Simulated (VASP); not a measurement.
# NiClO (Pmmn) in VASP: notebook

NiClO is run at these levels: r2SCAN; tasks: single point.

Everything below comes from runs of VASP 6.6.1. Logs are shortened: lines on timing, memory, paths and dates and some standing lists are left out, and cuts for length are marked.

### 1 The cell of the first run

It takes space group Pmmn (No. 59, orthorhombic). Conventional cell: a = 3.551 Å, b = 3.560 Å, c = 7.544 Å, α = 90.00°, β = 90.00°, γ = 90.00°. Ni (site symmetry mm2) has 4 O at 1.78 to 2.03 Å and 2 Cl at 2.48 Å within 2.5 Å. Within 2.4 Å of O (site symmetry mm2) lie 4 Ni at 1.78 to 2.03 Å. Within 3.4 Å of Cl (site symmetry mm2) lie 4 Ni at 2.48 to 3.31 Å and 5 O at 2.72 to 3.10 Å.

### 2 Single point, r2SCAN, collinear spin, ferromagnetic start

Input file POSCAR:

```
NiClO
1.0
    3.5604690000      0.0000000000      0.0000000000
    0.0000000000      3.5506330000      0.0000000000
    0.0000000000      0.0000000000      7.5438660000
Ni O Cl
2 2 2
Direct
    0.0000000000      0.5000000000      0.0700000000
    0.5000000000      0.0000000000      0.9300000000
    0.0000000000      0.0000000000      0.9400000000
    0.5000000000      0.5000000000      0.0600000000
    0.0000000000      0.0000000000      0.3000000000
    0.5000000000      0.5000000000      0.7000000000
```

Input file INCAR.step1:

```
SYSTEM = NiClO
PREC = Accurate
ENCUT = 520
ISMEAR = -1
SIGMA = 0.1
LREAL = .FALSE.
LASPH = .TRUE.
NELM = 150
ISPIN = 2
MAGMOM = 2 2 0 0 0 0
LMAXMIX = 4
NBANDS = 36
GGA = PE
ALGO = Normal
EDIFF = 1E-4
LWAVE = .TRUE.
LCHARG = .FALSE.
```

Input file INCAR.step2:

```
SYSTEM = NiClO
PREC = Accurate
ENCUT = 520
EDIFF = 1E-6
ISMEAR = -1
SIGMA = 0.1
LREAL = .FALSE.
LASPH = .TRUE.
NELM = 150
ALGO = Normal
ISIF = 2
LWAVE = .FALSE.
LCHARG = .TRUE.
ISPIN = 2
MAGMOM = 2 2 0 0 0 0
LORBIT = 11
LMAXMIX = 4
METAGGA = R2SCAN
LMIXTAU = .TRUE.
LELF = .TRUE.
LVHAR = .TRUE.
NBANDS = 36
ISTART = 1
```

Input file KPOINTS:

```
Automatic mesh
0
G
  6 6 3
  0 0 0
```

Potentials or basis: VASP PAW PBE potentials, release 64 (Ni, O, Cl).

On the command line:

```bash
cat potpaw_PBE.64/Ni/POTCAR potpaw_PBE.64/O/POTCAR potpaw_PBE.64/Cl/POTCAR > POTCAR
cp INCAR.step1 INCAR
mpirun -np 1 vasp_std > vasp.out
cp INCAR.step2 INCAR
mpirun -np 1 vasp_std > vasp.out
```

OUTCAR:

```text
SYSTEM = NiClO
   PREC = Accurate
   ENCUT = 520
   EDIFF = 1E-6
   ISMEAR = -1
   LREAL = .FALSE.
   LASPH = .TRUE.
   NELM = 150
   ISIF = 2
   ISPIN = 2
   LORBIT = 11
   METAGGA = R2SCAN
   ISTART = 1

 ion  position               nearest neighbor table
   1  0.000  0.500  0.070-   4 1.78   4 1.78   3 2.03   3 2.03   5 2.48   5 2.48   2 2.73   2 2.73
                             2 2.73   2 2.73
   2  0.500  0.000  0.930-   3 1.78   3 1.78   4 2.03   4 2.03   6 2.48   6 2.48   1 2.73   1 2.73
                             1 2.73   1 2.73
   3  0.000  0.000  0.940-   2 1.78   2 1.78   1 2.03   1 2.03
   4  0.500  0.500  0.060-   1 1.78   1 1.78   2 2.03   2 2.03
   5  0.000  0.000  0.300-   1 2.48   1 2.48
   6  0.500  0.500  0.700-   2 2.48   2 2.48

  LATTYP: Found a simple orthorhombic cell.
 ALAT       =     3.5506330000
 B/A-ratio  =     1.0027702103
 C/A-ratio  =     2.1246538293

  Lattice vectors:

 A1 = (   0.0000000000,  -3.5506330000,   0.0000000000)
 A2 = (   3.5604690000,   0.0000000000,   0.0000000000)
 A3 = (   0.0000000000,   0.0000000000,   7.5438660000)

Analysis of symmetry for initial positions (statically):
=====================================================================
 Subroutine PRICEL returns:
 Original cell was already a primitive cell.

 Routine SETGRP: Setting up the symmetry group for a
 simple orthorhombic supercell.

 Subroutine GETGRP returns: Found  8 space group operations
 (whereof  4 operations were pure point group operations)
 out of a pool of  8 trial point group operations.

The static configuration has the point symmetry C_2v.
 The point group associated with its full space group is D_2h.

Analysis of symmetry for dynamics (positions and initial velocities):
=====================================================================
 Subroutine PRICEL returns:
 Original cell was already a primitive cell.

 Routine SETGRP: Setting up the symmetry group for a
 simple orthorhombic supercell.

 Subroutine GETGRP returns: Found  8 space group operations
 (whereof  4 operations were pure point group operations)
 out of a pool of  8 trial point group operations.

The dynamic configuration has the point symmetry C_2v.
 The point group associated with its full space group is D_2h.

Analysis of structural, dynamic, and magnetic symmetry:
=====================================================================
 Subroutine PRICEL returns:
 Original cell was already a primitive cell.

 Routine SETGRP: Setting up the symmetry group for a
 simple orthorhombic supercell.

 Subroutine GETGRP returns: Found  8 space group operations
 (whereof  4 operations were pure point group operations)
 out of a pool of  8 trial point group operations.

The overall configuration has the point symmetry C_2v.
 The point group associated with its full space group is D_2h.

 Subroutine INISYM returns: Found  8 space group operations
 (whereof  4 operations are pure point group operations),
 and found     1 'primitive' translations

----------------------------------------------------------------------------------------

                                     Primitive cell

  volume of cell :      95.3689

  direct lattice vectors                    reciprocal lattice vectors
     3.560469000  0.000000000  0.000000000     0.280861875  0.000000000  0.000000000
     0.000000000  3.550633000  0.000000000     0.000000000  0.281639922  0.000000000
     0.000000000  0.000000000  7.543866000     0.000000000  0.000000000  0.132558028

  length of vectors
     3.560469000  3.550633000  7.543866000     0.280861875  0.281639922  0.132558028

  position of ions in fractional coordinates (direct lattice)
     0.000000000  0.500000000  0.070000000
     0.500000000  0.000000000  0.930000000
     0.000000000  0.000000000  0.940000000
     0.500000000  0.500000000  0.060000000
     0.000000000  0.000000000  0.300000000
     0.500000000  0.500000000  0.700000000

  ion indices of the primitive-cell ions
   primitive index   ion index
                 1           1
                 2           2
                 3           3
                 4           4
[... 35 lines left out ...]
  0.000000  0.166667  0.000000      2.000000
  0.166667  0.166667  0.000000      4.000000
[... 16 lines left out ...]
  0.333333  0.166667  0.333333      8.000000
  0.500000  0.166667  0.333333      4.000000
 [... further k-points ...]
   k-points           NKPTS =     32   k-points in BZ     NKDIM =     32   number of bands    NBANDS=     36
   number of dos      NEDOS =    301   number of ions     NIONS =      6
   total plane-waves  NPLWV =  43904
   dimension x,y,z NGX =    28 NGY =   28 NGZ =   56
   dimension x,y,z NGXF=    56 NGYF=   56 NGZF=  112
   ions per type =               2   2   2
   NGX,Y,Z   is equivalent  to a cutoff of  13.07, 13.11, 12.34 a.u.
   NGXF,Y,Z  is equivalent  to a cutoff of  26.15, 26.22, 24.68 a.u.
 SYSTEM =  NiClO
   PREC   = accura    normal or accurate (medium, high low for compatibility)
   ISTART =      1    job   : 0-new  1-cont  2-samecut
   ICHARG =      0    charge: 1-file 2-atom 10-const
   ISPIN  =      2    spin polarized calculation?
   LNONCOLLINEAR =      F non collinear calculations
   LSORBIT =      F    spin-orbit coupling
   LASPH  =      T    aspherical Exc in radial PAW
   ENCUT  =  520.0 eV  38.22 Ry    6.18 a.u.   6.62  6.60 14.03*2*pi/ulx,y,z
   NELM   =    150;   NELMIN=  2; NELMDL=  0     # of ELM steps
   EDIFF  = 0.1E-05   stopping-criterion for ELM
   LREAL  =      F    real-space projection
   EDIFFG = 0.1E-04   stopping-criterion for IOM
   NSW    =      0    number of steps for IOM
   IBRION =     -1    ionic relax: 0-MD 1-quasi-New 2-CG
   NFREE  =      0    steps in history (QN), initial steepest desc. (CG)
   ISIF   =      2    stress and relaxation
   ISYM   =      2    0-nonsym 1-usesym 2-fastsym
   POTIM  = 0.5000    time-step for ionic-motion
   TEBEG  =    0.0;   TEEND  =   0.0 temperature during run
   PSTRESS=    0.0 pullay stress
   NELECT =      46.0000    total number of electrons
   NUPDOWN=      -1.0000    fix difference up-down
   EMIN   =  10.00;   EMAX   =-10.00  energy-range for DOS
   EFERMI =   0.00;   METHOD = LEGACY
   ISMEAR =    -1;   SIGMA  =   0.10  broadening in eV -4-tet -1-fermi 0-gaus
   EFERMI_NEDOS =   21; number of points for ismear=-14 and -15
   IALGO  =     38    algorithm
   IMIX   =      4    mixing-type and parameters
     AMIX     =   0.40;   BMIX     =  1.00
     AMIX_MAG =   1.60;   BMIX_MAG =  1.00
  volume/ion in A,a.u.               =      15.89       107.26
  Fermi-wavevector in a.u.,A,eV,Ry     =   1.283882  2.426185 22.427205  1.648353
  Thomas-Fermi vector in A             =   2.416109
   LORBIT       =     11    0 simple, 1 ext, 2 COOP (PROOUT), +10 PAW based schemes
   METAGGA = R2SCAN    functional components
   LHFCALC =     F    Hartree Fock is set to
   AEXX    =    0.0000 exact exchange contribution
   IVDW    =     0    specifies the selected vdW correction
   LEPSILON=     F    determine dielectric tensor
   LRPA    =     F    only Hartree local field effects (RPA)
 spin polarized calculation
  energy-cutoff  :      520.00
  volume of cell :       95.37
 maximum number of plane-waves:      2589
 NGX is ok and might be reduce to    28

 number of electron      46.0000021 magnetization       3.9517683

 Free energy of the ion-electron system (eV)
  ---------------------------------------------------
  ext. energy  EPLUGINS =         0.00000000
  ---------------------------------------------------
  free energy    TOTEN  =       -51.55439929 eV

  energy without entropy =      -51.45751257  energy(sigma->0) =      -51.50595593

 E-fermi :   1.8242     XC(G=0): -10.1554

 val. band max:        1.7637405901   @ k =   0.5000   0.0000   0.0000
 cond. band min:       1.8336651026   @ k =   0.0000   0.1667   0.0000
 fundamental gap:      0.0699245125
 Fermi energy:         1.8241777910

 spin component 1

 k-point     1 :       0.0000    0.0000    0.0000
  band No.  band energies     occupation
      1     -19.4525      1.00000
      2     -18.2182      1.00000
      3     -12.8142      1.00000
      4     -12.8016      1.00000
      5      -4.6935      1.00000
      6      -4.4636      1.00000
[... 901 lines left out ...]
     34      13.9176      0.00000
     35      15.5743      0.00000

 [... further k-points ...]

 spin component 2

 k-point     1 :       0.0000    0.0000    0.0000
  band No.  band energies     occupation
      1     -18.8362      1.00000
      2     -17.4590      1.00000
      3     -12.3669      1.00000
      4     -12.3384      1.00000
      5      -4.1594      1.00000
      6      -3.8203      1.00000
[... 901 lines left out ...]
     34      14.2928      0.00000
     35      15.9264      0.00000

 [... further k-points ...]

 [bands above 35 left out]

------------------------ aborting loop because EDIFF is reached ----------------------------------------

  FORCE on cell =-STRESS in cart. coord.  units (eV):
  Direction    XX          YY          ZZ          XY          YZ          ZX
  --------------------------------------------------------------------------------------
  -------------------------------------------------------------------------------------
  Total       11.8624227     -3.2952341      1.8508394      0.0000000      0.0000000      0.0000000
  in kB      199.2861051    -55.3592115     31.0936965      0.0000000      0.0000000      0.0000000
  external PRESSURE =      58.3401967 kB  Pullay stress =       0.0000000 kB

 VOLUME and BASIS-vectors are now :
 -----------------------------------------------------------------------------
  energy-cutoff  :      520.00
  volume of cell :       95.37
      direct lattice vectors                 reciprocal lattice vectors
     3.560469000  0.000000000  0.000000000     0.280861875  0.000000000  0.000000000
     0.000000000  3.550633000  0.000000000     0.000000000  0.281639922  0.000000000
     0.000000000  0.000000000  7.543866000     0.000000000  0.000000000  0.132558028

 POSITION                                       TOTAL-FORCE (eV/Angst)
 -----------------------------------------------------------------------------------
      0.00000      1.77532      0.52807         0.000000      0.000000      2.726206
      1.78023      0.00000      7.01580         0.000000      0.000000     -2.726206
      0.00000      0.00000      7.09123         0.000000      0.000000     -0.089543
      1.78023      1.77532      0.45263         0.000000      0.000000      0.089543
      0.00000      0.00000      2.26316         0.000000      0.000000     -0.156604
      1.78023      1.77532      5.28071         0.000000      0.000000      0.156604
 -----------------------------------------------------------------------------------
    total drift:                                0.000000      0.000000     -0.000000

  FREE ENERGIE OF THE ION-ELECTRON SYSTEM (eV)
  ---------------------------------------------------
  free  energy   TOTEN  =       -51.5543992868 eV

  energy  without entropy=      -51.4575125701  energy(sigma->0) =      -51.50595593

 total charge

# of ion       s       p       d       tot
------------------------------------------
    1        0.424   0.614   8.204   9.243
    2        0.424   0.614   8.204   9.243
    3        1.581   3.472   0.000   5.052
    4        1.581   3.472   0.000   5.052
    5        1.620   3.465   0.000   5.085
    6        1.620   3.465   0.000   5.085
--------------------------------------------------
tot          7.250  15.102  16.408  38.759

 magnetization (x)

# of ion       s       p       d       tot
------------------------------------------
    1        0.003   0.002   1.296   1.301
    2        0.003   0.002   1.296   1.301
    3        0.022   0.281   0.000   0.303
    4        0.022   0.281   0.000   0.303
    5        0.010   0.259   0.000   0.269
    6        0.010   0.259   0.000   0.269
--------------------------------------------------
tot          0.071   1.082   2.592   3.745
```

Run time: 11 min. Hardware: 1 thread of Intel Xeon 6975P-C, shared host; peak memory 0.35 GiB.

What came out:

| Quantity | Value |
| --- | --- |
| Free energy | -51.5544 eV |
| Pressure | 5.8 GPa |
| Largest force | 2.726 eV/Å |
| Net moment | 3.95 μB per cell |
| Site moments | Ni +1.30; O +0.30; Cl +0.27 μB |
| Valence electrons inside the program's atomic spheres | Ni 9.24; O 5.05; Cl 5.08 |

Forces on the atoms (eV/Å):
```
Ni   0.000  0.000  2.726
Ni   0.000  0.000 -2.726
O    0.000  0.000 -0.090
O    0.000  0.000  0.090
Cl   0.000  0.000 -0.157
Cl   0.000  0.000  0.157
```

Stress tensor (GPa, compression positive):
```
19.93  0.00  0.00
 0.00 -5.54  0.00
 0.00  0.00  3.11
```

Caveat: the stress differs along the axes, from -6 to 20 GPa; the PAW data sets were made with another functional, which shifts forces and pressure a little; semilocal functionals often make such compounds metallic where correlation or magnetic order opens a gap, which also shifts bond lengths. With open d or f shells a metallic result of r2SCAN can be an artefact of self-interaction; +U or a hybrid may open a gap.

[end of part 1 of 2]
